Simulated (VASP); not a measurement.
# C in VASP: a series of runs, part 2 of 2

VASP 6.6.1. Earlier steps stand in the parts before.

## Step 4: Single point, PBE

This run uses another cell than the first one.

INCAR

```
SYSTEM = C
ALGO = Normal
DIPOL = 0.5 0.5 0.500
EDIFF = 1E-6
ENCUT = 520
GGA = PE
GGA_COMPAT = .False.
IDIPOL = 3
ISIF = 2
ISMEAR = 0
LASPH = .True.
LCHARG = .False.
LDIPOL = .True.
LREAL = .False.
LWAVE = .False.
NBANDS = 16
NELM = 120
NELMDL = -8
PREC = Accurate
SIGMA = 0.05
```

KPOINTS

```
k-points
0
Gamma
  9 9 1
  0 0 0
```

POSCAR

```
C
1.0
    2.4653741340      0.0000000000      0.0000000000
   -1.2326870670      2.1350766300      0.0000000000
    0.0000000000      0.0000000000     26.7915898120
C
4
Direct
    0.0000000000      0.0000000000      0.4366465050
    0.6666666667      0.3333333333      0.4366257298
    0.0000000000      0.0000000000      0.5633535050
    0.3333333333      0.6666666667      0.5633742702
```

Potentials or basis: VASP PAW PBE potentials, release 64 (C).

The run is started by

```sh
$ cat potpaw_PBE.64/C/POTCAR > POTCAR
$ mpirun -np 1 vasp_std > vasp.out
```

OUTCAR:

```text
SYSTEM = C
   EDIFF = 1E-6
   ENCUT = 520
   GGA = PE
   ISIF = 2
   ISMEAR = 0
   LASPH = .True.
   LREAL = .False.
   NELM = 120
   NELMDL = -8
   PREC = Accurate

 ion  position               nearest neighbor table
   1  0.000  0.000  0.437-   2 1.42   2 1.42   2 1.42
   2  0.667  0.333  0.437-   1 1.42   1 1.42   1 1.42
   3  0.000  0.000  0.563-   4 1.42   4 1.42   4 1.42
   4  0.333  0.667  0.563-   3 1.42   3 1.42   3 1.42

  LATTYP: Found a hexagonal cell.
 ALAT       =     2.4653741340
 C/A-ratio  =    10.8671497127

  Lattice vectors:

 A1 = (   2.4653741340,   0.0000000000,   0.0000000000)
 A2 = (  -1.2326870670,   2.1350766300,   0.0000000000)
 A3 = (   0.0000000000,   0.0000000000,  26.7915898120)

Analysis of symmetry for initial positions (statically):
=====================================================================
 Subroutine PRICEL returns:
 Original cell was already a primitive cell.

 Routine SETGRP: Setting up the symmetry group for a
 hexagonal supercell.

 Subroutine GETGRP returns: Found 12 space group operations
 (whereof 12 operations were pure point group operations)
 out of a pool of 24 trial point group operations.

The static configuration has the point symmetry D_3d.

Analysis of symmetry for dynamics (positions and initial velocities):
=====================================================================
 Subroutine PRICEL returns:
 Original cell was already a primitive cell.

 Routine SETGRP: Setting up the symmetry group for a
 hexagonal supercell.

 Subroutine GETGRP returns: Found 12 space group operations
 (whereof 12 operations were pure point group operations)
 out of a pool of 24 trial point group operations.

The dynamic configuration has the point symmetry D_3d.

 Subroutine INISYM returns: Found 12 space group operations
 (whereof 12 operations are pure point group operations),
 and found     1 'primitive' translations

[... 112 lines left out ...]
   AEXX    =    0.0000 exact exchange contribution
   IVDW    =     0    specifies the selected vdW correction
   LEPSILON=     F    determine dielectric tensor
   LRPA    =     F    only Hartree local field effects (RPA)
 non-spin polarized calculation
 Gauss-broadening in eV      SIGMA  =   0.05
  energy-cutoff  :      520.00
  volume of cell :      141.02
 maximum number of plane-waves:      3844
   NGX =  9   NGY =  9   NGZ = 99

 number of electron      15.9999996 magnetization

 dipolmoment           0.000000      0.000000     -0.000001 electrons x Angstroem

 Free energy of the ion-electron system (eV)
  ---------------------------------------------------
  ext. energy  EPLUGINS =         0.00000000
  ---------------------------------------------------
  free energy    TOTEN  =       -36.85912677 eV

  energy without entropy =      -36.85773371  energy(sigma->0) =      -36.85843024

 E-fermi :  -2.0281     XC(G=0):  -2.9293

 val. band max:       -2.0281072984   @ k =   0.3333   0.3333   0.0000
 cond. band min:      -2.0280894363   @ k =   0.3333   0.3333   0.0000
 fundamental gap:      0.0000178621
 Fermi energy:        -2.0280983673

 k-point     1 :       0.0000    0.0000    0.0000
  band No.  band energies     occupation
      1     -21.6109      2.00000
      2     -21.4737      2.00000
      3     -10.0861      2.00000
      4      -9.1694      2.00000
      5      -5.0599      2.00000
      6      -5.0599      2.00000
[... 205 lines left out ...]
      3     -14.6140      2.00000
      4     -14.5730      2.00000
      5     -12.5760      2.00000
      6     -12.5760      2.00000
[... 8 lines left out ...]
     15      10.9232      0.00000
     16      11.6734      0.00000

------------------------ aborting loop because EDIFF is reached ----------------------------------------

 vacuum level on the upper side and lower side of the slab       (xc-potential included)        -0.009        -0.009

  FORCE on cell =-STRESS in cart. coord.  units (eV):
  Direction    XX          YY          ZZ          XY          YZ          ZX
  --------------------------------------------------------------------------------------
  -------------------------------------------------------------------------------------
  Total        0.2836055      0.2836055      0.2666568      0.0000000      0.0000000     -0.0000000
  in kB        3.2220369      3.2220369      3.0294830      0.0000000      0.0000000     -0.0000000
  external PRESSURE =       3.1578523 kB  Pullay stress =       0.0000000 kB

 VOLUME and BASIS-vectors are now :
 -----------------------------------------------------------------------------
  energy-cutoff  :      520.00
  volume of cell :      141.02
      direct lattice vectors                 reciprocal lattice vectors
     2.465374134  0.000000000  0.000000000     0.405617949  0.234183632  0.000000000
    -1.232687067  2.135076630  0.000000000     0.000000000  0.468367264  0.000000000
     0.000000000  0.000000000 26.791589812     0.000000000  0.000000000  0.037325146

 POSITION                                       TOTAL-FORCE (eV/Angst)
 -----------------------------------------------------------------------------------
      0.00000      0.00000     11.69845        -0.000000      0.000000     -0.033294
      1.23269      0.71169     11.69790         0.000000      0.000000     -0.051402
      0.00000      0.00000     15.09314         0.000000     -0.000000      0.033294
     -0.00000      1.42338     15.09369        -0.000000      0.000000      0.051402
 -----------------------------------------------------------------------------------
    total drift:                               -0.000000      0.000000     -0.000239

  FREE ENERGIE OF THE ION-ELECTRON SYSTEM (eV)
  ---------------------------------------------------
  free  energy   TOTEN  =       -36.8591267718 eV

  energy  without entropy=      -36.8577337111  energy(sigma->0) =      -36.85843024

 vacuum level on the upper side and lower side of the slab         2.184         2.184
```

OSZICAR:

```text
N       E                     dE             d eps       ncg     rms          rms(c)
DAV:   1     0.117000230263E+03    0.11700E+03   -0.60657E+03   384   0.761E+02
DAV:   2    -0.259444325132E+02   -0.14294E+03   -0.12737E+03   584   0.180E+02
DAV:   3    -0.390477880536E+02   -0.13103E+02   -0.12999E+02   528   0.627E+01
[... 15 lines left out ...]
DAV:  19    -0.368590958245E+02   -0.70201E-04   -0.31847E-06   480   0.632E-03    0.333E-03
DAV:  20    -0.368591125693E+02   -0.16745E-04   -0.46502E-07   376   0.350E-03    0.133E-03
DAV:  21    -0.368591241591E+02   -0.11590E-04   -0.32136E-07   352   0.210E-03    0.926E-04
DAV:  22    -0.368591261208E+02   -0.19617E-05   -0.28632E-08   360   0.775E-04    0.263E-04
DAV:  23    -0.368591267718E+02   -0.65103E-06   -0.50501E-09   360   0.314E-04
   1 F= -.36859127E+02 E0= -.36858430E+02  d E =-.139306E-02
```

Wall time 52 s (1 thread of Intel Xeon 8481C, shared host); peak memory 0.24 GiB.

What came out:

```yaml
Free_energy: -36.8591 eV
Largest_force: 0.051 eV/Å
Band_gap_on_the_k_mesh: zero (filled and empty bands touch)
```

Forces in eV/Å, atoms in the order of the input:
```
C    0.000  0.000 -0.033
C    0.000  0.000 -0.051
C    0.000  0.000  0.033
C    0.000  0.000  0.051
```

Levels at points of the mesh, in eV from the Fermi level:
```tsv
k point	band 5	band 6	band 7	band 8	band 9	band 10	band 11	band 12
(0.00, 0.00, 0.00)	-3.03	-3.03	-3.02	-3.02	3.43	3.79	4.33	4.82
```

## Step 5: Summary

| level | potentials or basis | cell | k mesh | gap on the mesh (eV) | largest force (eV/Å) |
| --- | --- | --- | --- | --- | --- |
| PBE | VASP PAW PBE potentials, release 64 (C) | a = 2.467, b = 2.467, c = 28.519 Å, angles 90.0, 90.0, 120.0°, 4 atoms, atomic positions A | 15 × 15 × 1 | none | - |
| LDA | VASP PAW LDA potentials, release 64 (C) | a = 2.465, b = 2.465, c = 26.792 Å, angles 90.0, 90.0, 120.0°, 4 atoms, atomic positions B | 15 × 15 × 1 | none | 0.01 |
| PBE | VASP PAW PBE potentials, release 64 (C) | a = 2.465, b = 2.465, c = 26.792 Å, angles 90.0, 90.0, 120.0°, 4 atoms, atomic positions B | 9 × 9 × 1 | none | 0.05 |

Alike in all rows: task single point; no spin polarisation; cutoff (eV) 520; smearing gaussian 0.05 eV.

Total energies depend on the potentials used, so only differences within one code and one set of settings carry meaning.

The gap in the log of VASP goes by the Fermi energy; the results here count the filled bands.